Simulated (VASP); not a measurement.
ScF:

```xyz
2
Lattice="2.0856 -2.1779 0.0000 2.0856 2.1779 0.0000 0.0000 0.0000 3.9063" Properties=species:S:1:pos:R:3 pbc="T T T"
Sc    2.0856    0.0000    1.9532
F     0.0000    0.0000    1.9532
```

The cell was generated, and may not be a known phase.

| Property | Result |
| --- | --- |
| Program | VASP 6.6.1 |
| Task | relaxation of cell and atoms |
| Functional | PBE |
| Potentials or basis | VASP PAW PBE potentials, release 64 (Sc_sv, F) |
| Cutoff | 600 eV |
| k mesh | 6 × 6 × 5 |
| Occupations | gaussian, width 0.2 eV |
| Spin | no spin polarisation |

At the start: pressure 6.4 GPa; volume 17.74 Å³/atom.

Question: Where does the relaxation end?

Answer: Over 11 steps the energy falls by 167.5 meV/atom and the volume is 16.09 Å³/atom (-9.3 %); space group Cmmm (No. 65, to 0.1 Å) before, P4/mmm (No. 123, to 0.1 Å).

The path:
```
step  energy change (eV)  largest force (eV/Å)  pressure (GPa)  volume (Å³)
   1              0.0000                0.0000            6.39        35.49
   2             -0.1661                0.0000           -5.42        39.08
   3             -0.1767                0.0000           -3.45        38.23
   4             -0.2386                0.0000           -2.77        36.56
   5             -0.3286                0.0000            1.30        31.58
   6             -0.3300                0.0000           -0.28        32.80
   7             -0.3325                0.0000            0.29        32.29
   8             -0.3326                0.0000            0.45        32.18
   9             -0.3342                0.0000           -0.25        32.27
  10             -0.3343                0.0000           -0.11        32.25
  11             -0.3350                0.0000            0.15        32.19
```

Final structure:
```
CELL_PARAMETERS angstrom
2.23991 -2.23662 0.00000
2.23991 2.23662 0.00000
0.00000 0.00000 3.21261
ATOMIC_POSITIONS crystal
Sc 0.50000 0.50000 0.50000
F 0.00000 0.00000 0.50000
```

Caveat: a cell axis changed by over 15 % at a fixed basis, so the end point is rough.

Timing: the PBE cell relaxation behind this (2 atoms in its input) took 70 s on one MPI rank of Intel Xeon 8481C. Command: `mpirun -np 1 vasp_std > vasp.out`. The host was shared with other jobs, which can slow a run.
